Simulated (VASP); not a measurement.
Crystal: BaGaSiCl.

```
CELL_PARAMETERS angstrom
3.99549 0.00000 0.00000
0.00000 4.47537 0.00000
0.00000 0.00000 6.60153
ATOMIC_POSITIONS crystal
Ba 0.00000 0.00000 0.50000
Ga 0.50000 0.00000 0.00000
Si 0.00000 0.50000 0.00000
Cl 0.00000 0.00000 0.00000
```

The cell was generated, and may not be a known phase.

```yaml
Program: VASP 6.6.1
Task: relaxation of cell and atoms
Functional: PBE
Potentials_or_basis: VASP PAW PBE potentials, release 64 (Ba_sv, Ga_d, Si, Cl)
Cutoff: 500 eV
k_mesh: 4 × 3 × 2
Occupations: gaussian, width 0.15 eV
Spin: no spin polarisation
```

At the start: pressure 15.0 GPa; volume 29.51 Å³/atom.

Problem. How do energy, volume and symmetry change on relaxing?

Solution. Over 9 steps the energy falls by 1055.6 meV/atom and the volume is 39.98 Å³/atom (+35.5 %); space group Pmmm (No. 47, to 0.1 Å) before and after.

Step by step:
```
step  energy change (eV)  largest force (eV/Å)  pressure (GPa)  volume (Å³)
   1              0.0000                0.0000           14.96       118.04
   2             -4.0796                0.0000           -1.06       166.28
   3             -4.0993                0.0000           -1.31       168.95
   4             -4.1061                0.0000           -1.71       174.32
   5             -4.1083                0.0000           -1.57       172.22
   6             -4.2157                0.0000           -0.39       162.67
   7             -4.2189                0.0000           -0.11       160.94
   8             -4.2189                0.0000           -0.07       160.72
   9             -4.2222                0.0000            0.00       159.90
```

Final structure:
```cif
data_structure
_symmetry_space_group_name_H-M 'P 1'
_symmetry_Int_Tables_number 1
_cell_length_a 5.5839
_cell_length_b 4.8592
_cell_length_c 5.8933
_cell_angle_alpha 90.000
_cell_angle_beta 90.000
_cell_angle_gamma 90.000
_cell_volume 159.90
loop_
_atom_site_label
_atom_site_type_symbol
_atom_site_fract_x
_atom_site_fract_y
_atom_site_fract_z
_atom_site_occupancy
Ba1 Ba 0.00000 0.00000 0.50000 1
Ga1 Ga 0.50000 0.00000 0.00000 1
Si1 Si 0.00000 0.50000 0.00000 1
Cl1 Cl 0.00000 0.00000 0.00000 1
```

Caveat: the k points lie up to 0.53 Å⁻¹ apart in the final cell, too coarse for converged energies and pressures of a metal; the volume moved by over 15 % at a fixed basis, so the end points are rough.

Time and hardware: the PBE cell relaxation behind this (4 atoms in its input) took 3.2 min of wall time on one MPI rank of Intel Xeon (Emerald Rapids). The command was `mpirun -np 1 vasp_std > vasp.out`. The host was shared with other jobs.
